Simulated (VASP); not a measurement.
Here is a VASP 6.6.1 calculation.

File POSCAR:

```
Ti3C2
1.0
    2.9791354421      0.0000000000      0.0000000000
   -1.4895677210      2.5800069742      0.0000000000
    0.0000000000      0.0000000000     14.5532856224
Ti C
6 4
Direct
    0.3333333333      0.6666666667      0.8390629490
    0.6666666667      0.3333333333      0.3390629490
    0.6666666667      0.3333333333      0.1609370510
    0.3333333333      0.6666666667      0.6609370510
    0.0000000000      0.0000000000      0.0000000000
    0.0000000000      0.0000000000      0.5000000000
    0.6666666667      0.3333333333      0.9126021804
    0.3333333333      0.6666666667      0.4126021804
    0.6666666667      0.3333333333      0.5873978196
    0.3333333333      0.6666666667      0.0873978196
```

INCAR.step1

```
SYSTEM = Ti3C2
ALGO = Normal
EDIFF = 1E-4
ENCUT = 520
GGA = PE
ISMEAR = 0
LASPH = .True.
LCHARG = .False.
LREAL = .False.
LWAVE = .True.
NBANDS = 55
NELM = 60
PREC = Accurate
SIGMA = 0.1
```

The input INCAR.step2:

```
SYSTEM = Ti3C2
ALGO = Normal
EDIFF = 1E-7
ENCUT = 520
ISIF = 2
ISMEAR = 0
ISTART = 1
LASPH = .True.
LCHARG = .False.
LMIXTAU = .True.
LREAL = .False.
LWAVE = .False.
METAGGA = R2SCAN
NBANDS = 55
NELM = 60
PREC = Accurate
SIGMA = 0.1
```

Contents of KPOINTS:

```
k-points
0
Gamma
  12 12 4
  0 0 0
```

Potentials or basis: VASP PAW PBE potentials, release 64 (Ti_sv, C).

The run is started by

```bash
$ cat potpaw_PBE.64/Ti_sv/POTCAR potpaw_PBE.64/C/POTCAR > POTCAR
$ cp INCAR.step1 INCAR
$ mpirun -np 1 vasp_std > vasp.out
$ cp INCAR.step2 INCAR
$ mpirun -np 1 vasp_std > vasp.out
```

(1) Predict the largest force.

(2) Predict the pressure.

(3) What does it give for the band gap on the k mesh?

## Answers

(1) 0.099 eV/Å.

(2) 17.9 GPa.

(3) zero (bands 44 and 45 overlap by 0.77 eV).

Caveat: the cell stands under pressure; the PAW data sets were made with another functional, which shifts forces and pressure a little.

Cost: the r2SCAN single point behind this (10 atoms in its input) needed 36 min on one MPI rank of Intel Xeon 8259CL. The host was shared with other jobs.
